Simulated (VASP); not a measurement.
Write the native input for VASP 6.6.1 that does the following.

```
Task                   : single point
Functional             : PBEsol
Potentials or basis    : VASP PAW PBE potentials, release 64 (Y_sv, Re)
Cutoff                 : 520 eV
k mesh                 : 8 × 8 × 8
Occupations            : gaussian, width 0.05 eV
Spin                   : no spin polarisation
Dipole correction      : no
Further INCAR settings : ALGO = Fast; EDIFF = 1e-06; NBANDS = 24
```

The structure of YRe3 lies in POSCAR:

```
YRe3
1.0
    4.1143635288      0.0000000000      0.0000000000
    0.0000000000      4.1143635288      0.0000000000
    0.0000000000      0.0000000000      4.1143635288
Y Re
1 3
Direct
    0.0000000000      0.0000000000      0.0000000000
    0.0000000000      0.5000000000      0.5000000000
    0.5000000000      0.5000000000      0.0000000000
    0.5000000000      0.0000000000      0.5000000000
```

One way to write it, as run:

INCAR

```
SYSTEM = YRe3
PREC = Accurate
ENCUT = 520
EDIFF = 1E-6
ISMEAR = 0
SIGMA = 0.05
LREAL = .FALSE.
LASPH = .TRUE.
NELM = 100
ALGO = Fast
ISIF = 2
LWAVE = .FALSE.
LCHARG = .FALSE.
GGA = PS
NBANDS = 24
```

KPOINTS

```
Automatic mesh
0
G
  8 8 8
  0 0 0
```

Potentials or basis: VASP PAW PBE potentials, release 64 (Y_sv, Re).

Command:

```console
$ cat potpaw_PBE.64/Y_sv/POTCAR potpaw_PBE.64/Re/POTCAR > POTCAR
$ mpirun -np 1 vasp_std > vasp.out
```

It gave:

The pressure is -7.6 GPa. The band gap on the k mesh is zero (bands 16 and 17 overlap by 2.04 eV).

Caveat: the cell stands under tension; the PAW data sets were made with another functional, which shifts forces and pressure a little; spin-orbit coupling is left out, which moves the levels of the heavy elements.

It took 52 s on 1 thread of Intel(R) Xeon(R) 6975P-C (Granite Rapids), on a shared host, peak memory 0.22 GiB.
